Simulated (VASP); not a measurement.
SiB4, 5 atoms in the cell. It takes space group I-43m (No. 217, cubic). Conventional cell: a = 4.971 Å, b = 4.971 Å, c = 4.971 Å, α = 90.00°, β = 90.00°, γ = 90.00°. Si (site symmetry -43m) has 4 B at 1.09 Å within 1.5 Å. B (site symmetry 3m) has 1 Si at 1.09 Å within 1.5 Å. The cell was generated, and may not be a known phase.

| Item | Value |
| --- | --- |
| Program | VASP 6.6.1 |
| Task | relaxation of cell and atoms |
| Functional | PBE |
| Potentials or basis | VASP PAW PBE potentials, release 64 (Si, B) |
| Cutoff | 500 eV |
| k mesh | 6 × 6 × 6 |
| Occupations | gaussian, width 0.1 eV |
| Spin | no spin polarisation |
| Dipole correction | no |
| Further INCAR settings | ALGO = Normal; EDIFF = 1e-07; IBRION = 2; EDIFFG = -0.04; NSW = 90; ISIF = 3 |

Potentials or basis: VASP PAW PBE potentials, release 64 (Si, B).

The run is started by

```sh
$ cat potpaw_PBE.64/Si/POTCAR potpaw_PBE.64/B/POTCAR > POTCAR
$ mpirun -np 1 vasp_std > vasp.out
```

Hardware: 1 thread of Intel Xeon 8481C (shared host).

Problem. How long does it take, and how much memory?

Solution. Run time: 13 min on 1 thread of Intel Xeon 8481C, with other jobs on the host, peak memory 0.21 GiB. Counts: scf iterations 847, k points 16, ion steps 46.
